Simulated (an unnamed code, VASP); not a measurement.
# Hf5F: VASP beside the unnamed code

```
Hf F
1.0
     5.27790    0.00000    0.00000
     0.00000    5.27790    0.00000
     0.00000    0.00000    5.27790
Hf F
5 1
Direct
  0.27249 0.27249 0.27249
  0.72751 0.72751 0.27249
  0.72751 0.27249 0.72751
  0.27249 0.72751 0.72751
  0.00000 0.00000 0.00000
  0.50000 0.50000 0.50000
```

Alike in both runs: task relaxation of cell and atoms; functional PBE; k mesh 8 × 8 × 8; occupations gaussian, width 0.1 eV; no spin polarisation.

```csv
,VASP,unnamed code
version,VASP 6.6.1,unnamed code
potentials or method,"VASP PAW PBE potentials, release 64 (Hf_pv, F)","scalar-relativistic, plane waves, PAW"
plane-wave cutoff (eV),600,420
valence electrons in the cell,57,137
```

```tsv
	VASP	unnamed code	unnamed code less VASP
gap on the k mesh at the Fermi level, each at its own relaxed structure (eV)	none	none	-
relaxed volume (Å³/atom)	24.32	24.57	+0.257
relaxed length of the cell vector where the two differ most in proportion (Å)	5.264	5.283	+0.0185
```

A gap of «none» marks a metal or a gap that the smearing closes. VASP's potentials hold 57 valence electrons a cell and the unnamed code's 137, so a difference there can come from the potentials and not from the codes.

Spin-orbit coupling is off throughout.

Run times:

|  | VASP | unnamed code |
| --- | --- | --- |
| wall time | not given | 276 s |
| run on | 1 core | 1 thread |
| processor | Intel Xeon 6975P-C (Granite Rapids) | Arm Neoverse V1 |
| launch command | `mpirun -np 1 vasp_std > vasp.out` | `dft run input.yaml --threads 1 --pin off --max-ram 2560MiB --backend cpu --events-out ev --progress --plain --runs-dir out` |

Each time is that of a single run on a host shared with other jobs, which can slow it. The unnamed code's time covers its whole relaxation, of 4 steps. The unnamed code was a development build. These times show the scale of the cost.
